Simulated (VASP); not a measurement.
A run of VASP 6.6.1 is set up as follows.

INCAR

```
PREC = Accurate
ENCUT = 600
EDIFF = 1E-6
ISMEAR = 0
SIGMA = 0.1
LREAL = F
LASPH = T
NELM = 100
ALGO = Normal
ISIF = 3
LWAVE = F
LCHARG = F
GGA = PE
IBRION = 2
NSW = 90
EDIFFG = -0.04
```

The input KPOINTS:

```
regular mesh
0
Gamma
  4 4 4
```

POSCAR

```
YCdC4N4
1.0
    6.2134436000      0.0000000000      0.0000000000
    0.0000000000      6.2134436000      0.0000000000
    0.0000000000      0.0000000000      6.2134436000
Y Cd C N
1 1 4 4
Direct
    0.5000000000      0.5000000000      0.5000000000
    0.0000000000      0.0000000000      0.0000000000
    0.1859319800      0.1859319800      0.1859319800
    0.1859319800      0.8140680200      0.8140680200
    0.8140680200      0.1859319800      0.8140680200
    0.8140680200      0.8140680200      0.1859319800
    0.2946478300      0.2946478300      0.2946478300
    0.2946478300      0.7053521700      0.7053521700
    0.7053521700      0.2946478300      0.7053521700
    0.7053521700      0.7053521700      0.2946478300
```

Potentials or basis: VASP PAW PBE potentials, release 64 (Y_sv, Cd, C, N).

The run is started by

```bash
$ cat potpaw_PBE.64/Y_sv/POTCAR potpaw_PBE.64/Cd/POTCAR potpaw_PBE.64/C/POTCAR potpaw_PBE.64/N/POTCAR > POTCAR
$ mpirun -np 1 vasp_std > vasp.out
```

Problem. Predict the space group after relaxing (to 0.1 Å).

Solution. P-43m (No. 215).

Problem. Estimate the relaxed cell.

Solution. a = 6.547 Å, b = 6.547 Å, c = 6.547 Å, α = 90.00°, β = 90.00°, γ = 90.00°.

Problem. Estimate the relaxed volume.

Solution. 28.07 Å³/atom.

Problem. Estimate the band gap on the k mesh.

Solution. Zero (an odd number of electrons rules out a gap without spin polarisation).

Forces in eV/Å, atoms in the order of the input:
```
Y    0.000  0.000  0.000
Cd   0.000  0.000  0.000
C    0.010  0.010  0.010
C    0.010 -0.010 -0.010
C   -0.010  0.010 -0.010
C   -0.010 -0.010  0.010
N    0.008  0.008  0.008
N    0.008 -0.008 -0.008
N   -0.008  0.008 -0.008
N   -0.008 -0.008  0.008
```

Caveat: the volume moved by over 15 % at a fixed basis, so the end points are rough; an odd number of electrons without spin polarisation forces a metal; a magnetic or distorted state may lie lower.

Run time: the PBE cell relaxation behind this (10 atoms in its input) took 8.4 min on one MPI rank of AMD EPYC 9R45 (Zen 5). The host was shared with other jobs, which can slow a run.
